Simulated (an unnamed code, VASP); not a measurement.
**One calculation of PtSe2, two programs**

```
Se Pt
1.0
     3.68371    0.00000    0.00000
    -1.84186    3.19019    0.00000
     0.00000    0.00000   18.64968
Se Pt
2 1
Direct
  0.33333 0.66667 0.42896
  0.66667 0.33333 0.57104
  0.00000 0.00000 0.50000
```

Alike in both runs: task single point; functional PBE; k mesh 12 × 12 × 1; occupations gaussian, width 0.03 eV; non-collinear spin, spin-orbit coupling.

|  | VASP | unnamed code |
| --- | --- | --- |
| version | VASP 6.6.1 | unnamed code |
| potentials or method | VASP PAW PBE potentials, release 64 (Se, Pt) | plane waves, PAW |
| plane-wave cutoff (eV) | 400 | 420 |
| valence electrons in the cell | 22 | 50 |

|  | VASP | unnamed code | unnamed code less VASP |
| --- | --- | --- | --- |
| rms of the force components (eV/Å) | 0.123 | 0.116 | -0.0072 |

VASP's potentials hold 22 valence electrons a cell and the unnamed code's 50, so a difference there can come from the potentials and not from the codes. The unnamed code's warnings: xc potential rough in thin density.

Cost of the runs:

|  | VASP | unnamed code |
| --- | --- | --- |
| wall time | not given | 26 s |
| run on | 1 core | 4 threads |
| processor | virtual AMD Turin | Arm Neoverse V2 |
| launch command | `mpirun -np 1 vasp_ncl > vasp.out` | `dft run input.yaml --threads 4 --pin off --max-ram 10240MiB --backend cpu --events-out ev --progress --plain --runs-dir out` |

Each time is that of a single run on a shared host, so it is rough. A run may also have computed things that aren't shown. The unnamed code was a development build.
